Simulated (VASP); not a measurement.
Write the native input for VASP 6.6.1 that does the following.

| Item | Value |
| --- | --- |
| Task | single point |
| Functional | r2SCAN |
| Potentials or basis | VASP PAW PBE potentials, release 64 (Si, S) |
| Cutoff | 520 eV |
| k mesh | 3 × 3 × 4 |
| Occupations | gaussian, width 0.1 eV |
| Spin | no spin polarisation |
| Dipole correction | no |
| Further INCAR settings | ALGO = Normal; EDIFF = 1e-06; NBANDS = 32 |

Crystal: SiS3.

```xyz
8
Lattice="5.7358 0.0000 0.0000 -2.8679 4.9674 0.0000 0.0000 0.0000 5.0831" Properties=species:S:1:pos:R:3 pbc="T T T"
Si    0.0000    3.3116    1.2708
Si    2.8679    1.6558    3.8123
S     2.8679    2.9870    1.2708
S    -1.1529    3.9772    3.8123
S     1.7150    0.9902    1.2708
S     0.0000    1.9804    3.8123
S     4.0208    0.9902    1.2708
S     1.1529    3.9772    3.8123
```

One way to write it, as run:

POSCAR

```
SiS3
1.0
    5.7358445318      0.0000000000      0.0000000000
   -2.8679222659      4.9673870767      0.0000000000
    0.0000000000      0.0000000000      5.0830928338
Si S
2 6
Direct
    0.3333333333      0.6666666667      0.2500000000
    0.6666666667      0.3333333333      0.7500000000
    0.8006639883      0.6013279766      0.2500000000
    0.1993360117      0.8006639883      0.7500000000
    0.3986720234      0.1993360117      0.2500000000
    0.1993360117      0.3986720234      0.7500000000
    0.8006639883      0.1993360117      0.2500000000
    0.6013279766      0.8006639883      0.7500000000
```

INCAR.step1

```
ALGO = Normal
EDIFF = 1E-4
ENCUT = 520
GGA = PE
ISMEAR = 0
LASPH = T
LCHARG = F
LREAL = F
LWAVE = T
NBANDS = 32
NELM = 60
PREC = Accurate
SIGMA = 0.1
```

INCAR.step2

```
ALGO = Normal
EDIFF = 1E-6
ENCUT = 520
ISIF = 2
ISMEAR = 0
ISTART = 1
LASPH = T
LCHARG = T
LELF = T
LMIXTAU = T
LREAL = F
LVHAR = T
LWAVE = F
METAGGA = R2SCAN
NBANDS = 32
NELM = 60
PREC = Accurate
SIGMA = 0.1
```

KPOINTS

```
k-points
0
Gamma
  3 3 4
```

Potentials or basis: VASP PAW PBE potentials, release 64 (Si, S).

The run is started by

```console
$ cat potpaw_PBE.64/Si/POTCAR potpaw_PBE.64/S/POTCAR > POTCAR
$ cp INCAR.step1 INCAR
$ mpirun -np 1 vasp_std > vasp.out
$ cp INCAR.step2 INCAR
$ mpirun -np 1 vasp_std > vasp.out
```

It gave:

```json
{
 "Pressure": "-0.2 GPa",
 "Largest force": "0.075 eV/Å",
 "Band gap on the k mesh": "zero (bands 22 and 23 overlap by 1.58 eV)"
}
```

Caveat: the k points lie up to 0.42 Å⁻¹ apart, too coarse for converged energies and pressures of a metal; the PAW data sets were made with another functional, which shifts forces and pressure a little.

Run time: 2.2 min on 1 thread of Intel(R) Xeon(R) 6975P-C (Granite Rapids) (shared host), peak memory 0.31 GiB.
